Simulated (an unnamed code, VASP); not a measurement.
One calculation of CuCl2, two programs

```
Cu Cl
1.0
    -2.25486    2.25486    6.85990
     2.25486   -2.25486    6.85990
     2.25486    2.25486   -6.85990
Cu Cl
1 2
Direct
  0.00000 0.00000 0.00000
  0.00000 0.50000 0.50000
  0.50000 0.00000 0.50000
```

Alike in both runs: functional PBEsol; k mesh 8 × 8 × 8; occupations fermi-dirac, width 0.05 eV; no spin polarisation.

|  | VASP | unnamed code |
| --- | --- | --- |
| version | VASP 6.6.1 | unnamed code |
| potentials or method | VASP PAW PBE potentials, release 64 (Cu, Cl) | unnamed-code PAW |
| plane-wave cutoff (eV) | 520 | 420 |
| valence electrons in the cell | 25 | 33 |
| task | single point | band structure |

```csv
,VASP,unnamed code,unnamed code less VASP
gap on the k mesh at the Fermi level (eV),none,none,-
pressure (GPa),-0.8,-0.9,-0.07
"traceless stress, the component that is largest in VASP (GPa)",0.84,0.90,+0.057
```

VASP's potentials were made for PBE, not for PBEsol. A gap of «none» marks a metal or a gap that the smearing closes. VASP's potentials hold 25 valence electrons a cell and the unnamed code's 33, so a difference there can come from the potentials and not from the codes.

How long it took:

- unnamed code: 15 s of wall time on 2 threads of an Arm Neoverse V1, started by `dft run input.yaml --threads 2 --pin off --max-ram 5632MiB --backend cpu --events-out ev --progress --plain --runs-dir out`.

Each time is that of a single run on a shared host, so it is rough. A time includes anything else that the run computed. The unnamed code was a development build.
